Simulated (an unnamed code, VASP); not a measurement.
## Cs2AgBiBr6: VASP beside the unnamed code

File INCAR:

```
ALGO = Normal ; EDIFF = 1E-7
EDIFFG = -0.01 ; ENCUT = 600
GGA = PE ; IBRION = 2
ISIF = 3 ; ISMEAR = -1
LASPH = T ; LCHARG = F
LREAL = F ; LWAVE = F
NELM = 100 ; NSW = 60
PREC = Accurate ; SIGMA = 0.05
```

File KPOINTS:

```
k-points
0
Gamma
  4 4 4
```

The input POSCAR:

```
Cs2AgBiBr6
1.0
    0.0000000000      5.6161000000      5.6161000000
    5.6161000000      0.0000000000      5.6161000000
    5.6161000000      5.6161000000      0.0000000000
Bi Cs Ag Br
1 2 1 6
Direct
    0.0000000000      0.0000000000      0.0000000000
    0.7500000000      0.7500000000      0.7500000000
    0.2500000000      0.2500000000      0.2500000000
    0.5000000000      0.5000000000      0.5000000000
    0.7494500000      0.7494500000      0.2505500000
    0.2505500000      0.2505500000      0.7494500000
    0.7494500000      0.2505500000      0.2505500000
    0.7494500000      0.2505500000      0.7494500000
    0.2505500000      0.7494500000      0.7494500000
    0.2505500000      0.7494500000      0.2505500000
```

File input.yaml:

```yaml
crystal:
  lattice:
    - [0.0, 5.6161, 5.6161]
    - [5.6161, 0.0, 5.6161]
    - [5.6161, 5.6161, 0.0]
  atoms:
    - { symbol: Bi, position: [0.0, 0.0, 0.0] }
    - { symbol: Cs, position: [0.75, 0.75, 0.75] }
    - { symbol: Cs, position: [0.25, 0.25, 0.25] }
    - { symbol: Ag, position: [0.5, 0.5, 0.5] }
    - { symbol: Br, position: [0.74945, 0.74945, 0.25055] }
    - { symbol: Br, position: [0.25055, 0.25055, 0.74945] }
    - { symbol: Br, position: [0.74945, 0.25055, 0.25055] }
    - { symbol: Br, position: [0.74945, 0.25055, 0.74945] }
    - { symbol: Br, position: [0.25055, 0.74945, 0.74945] }
    - { symbol: Br, position: [0.25055, 0.74945, 0.25055] }
hamiltonian:
  xc: pbe
  pseudopotentials: { kind: paw }
kpoints:
  mp_grid: { grid: [4, 4, 4] }
scf:
  occupations: { method: fermi_dirac, width: 0.05 }
output:
  forces: true
  stress: true
  eigenvalues: true
  write_density: true
  write_potential: true
  elf: true
  volumetric_format: npy
relax:
  f_tol: 0.01
  max_steps: 40
  cell: { stress_tol: 0.05 }
```

Alike in both runs: task relaxation of cell and atoms; functional PBE; k mesh 4 × 4 × 4; occupations fermi-dirac, width 0.05 eV; no spin polarisation.

|  | VASP | unnamed code |
| --- | --- | --- |
| version | VASP 6.6.1 | unnamed code |
| potentials or method | VASP PAW PBE potentials, release 64 (Bi_d, Cs_sv, Ag, Br) | unnamed-code PAW |
| plane-wave cutoff (eV) | 600 | 420 |
| valence electrons in the cell | 86 | 94 |

VASP gave:

- gap on the k mesh at the Fermi level, each at its own relaxed structure (eV): 1.33
- relaxed volume (Å³/atom): 37.74
- relaxed length of the cell vector where the two differ most in proportion (Å): 8.112

Q: What did the unnamed code give for the same quantities?

A: gap on the k mesh at the Fermi level, each at its own relaxed structure (eV): 1.33; relaxed volume (Å³/atom): 37.86; relaxed length of the cell vector where the two differ most in proportion (Å): 8.120.

VASP's potentials hold 86 valence electrons a cell and the unnamed code's 94, so a difference there can come from the potentials and not from the codes.

Spin-orbit coupling is off throughout. Noted on the unnamed code's run: the plane-wave basis is chosen anew once the cell has moved, so the energies of steps on either side of that aren't comparable.

Run times:

|  | VASP | unnamed code |
| --- | --- | --- |
| wall time | not given | 20 s |
| run on | 1 core | 4 threads |
| processor | Intel Xeon 6975P-C (Granite Rapids) | Intel Xeon Platinum 8259CL (Skylake/Cascade Lake) |
| launch command | `mpirun -np 1 vasp_std > vasp.out` | `dft run input.yaml --threads 4 --pin off --max-ram 11264MiB --backend cpu --events-out ev --progress --plain --runs-dir out` |

Each run was timed once on a shared host, so it is rough. The unnamed code's time covers its whole relaxation, of 5 steps. The unnamed code was a development build.
